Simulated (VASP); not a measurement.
# Al2O3: single point with PBE

The system is Al2O3.

```
CELL_PARAMETERS angstrom
3.20930 -3.20930 0.00000
3.20930 3.20930 0.00000
0.00000 0.00000 5.90023
ATOMIC_POSITIONS crystal
Al 0.00000 0.00000 0.75000
Al 0.00000 0.00000 0.25000
Al 0.50000 0.50000 0.00000
Al 0.50000 0.50000 0.50000
O 0.69500 0.30500 0.75000
O 0.69500 0.30500 0.25000
O 0.30500 0.69500 0.75000
O 0.30500 0.69500 0.25000
O 0.80500 0.80500 0.00000
O 0.19500 0.19500 0.00000
```

This cell differs from its parent crystal: atoms taken out.

| Item | Value |
| --- | --- |
| Program | VASP 6.6.1 |
| Task | single point |
| Functional | PBE |
| Potentials or basis | VASP PAW PBE potentials, release 64 (Al, O) |
| Cutoff | 520 eV |
| k mesh | 4 × 4 × 4 |
| Occupations | gaussian, width 0.1 eV |
| Spin | no spin polarisation |
| Dipole correction | no |
| Further INCAR settings | ALGO = Normal; EDIFF = 1e-07; NBANDS = 35 |

```
Pressure               : -15.5 GPa
Largest force          : 5.097 eV/Å
Band gap on the k mesh : zero (bands 24 and 25 overlap by 0.34 eV)
```

Forces on the atoms (eV/Å):
```
Al   0.000  0.000  5.097
Al   0.000  0.000 -5.097
Al   0.000  0.000  0.000
Al   0.000  0.000  0.000
O    0.000 -0.412 -2.639
O    0.000 -0.412  2.639
O    0.000  0.412 -2.639
O    0.000  0.412  2.639
O   -0.373  0.000  0.000
O    0.373  0.000  0.000
```

Stress tensor (GPa, compression positive):
```
 -3.42   0.00   0.00
  0.00 -23.75   0.00
  0.00   0.00 -19.23
```

Levels at points of the mesh, in eV from the Fermi level:
| k point | band 22 | band 23 | band 24 | band 25 | band 26 | band 27 |
| --- | --- | --- | --- | --- | --- | --- |
| (0.00, 0.00, 0.00) | -0.94 | -0.62 | -0.13 | -0.05 | 2.34 | 4.48 |
| (0.50, 0.00, 0.00) | -0.79 | -0.46 | -0.27 | 0.31 | 2.33 | 5.77 |
| (0.50, 0.50, 0.00) | -0.66 | -0.66 | -0.41 | -0.16 | 3.00 | 4.82 |
| (0.00, 0.00, 0.50) | -0.34 | -0.06 | 0.18 | 0.24 | 3.02 | 3.76 |
| (0.50, 0.00, 0.50) | -0.98 | -0.23 | -0.09 | 0.49 | 2.85 | 5.22 |
| (0.50, 0.50, 0.50) | -0.92 | -0.30 | -0.24 | -0.16 | 3.11 | 4.95 |

It took 91 s on 1 thread of Oxide Virtual Turin-like Processor (shared host), peak memory 0.22 GiB.

Caveat: the cell differs from its parent crystal (atoms taken out); the stress differs along the axes, from -24 to -3 GPa; semilocal functionals underestimate gaps, and a narrow one can read as zero; forces of over 1 eV/Å act on the atoms, so gaps and moduli don't describe the material at rest.
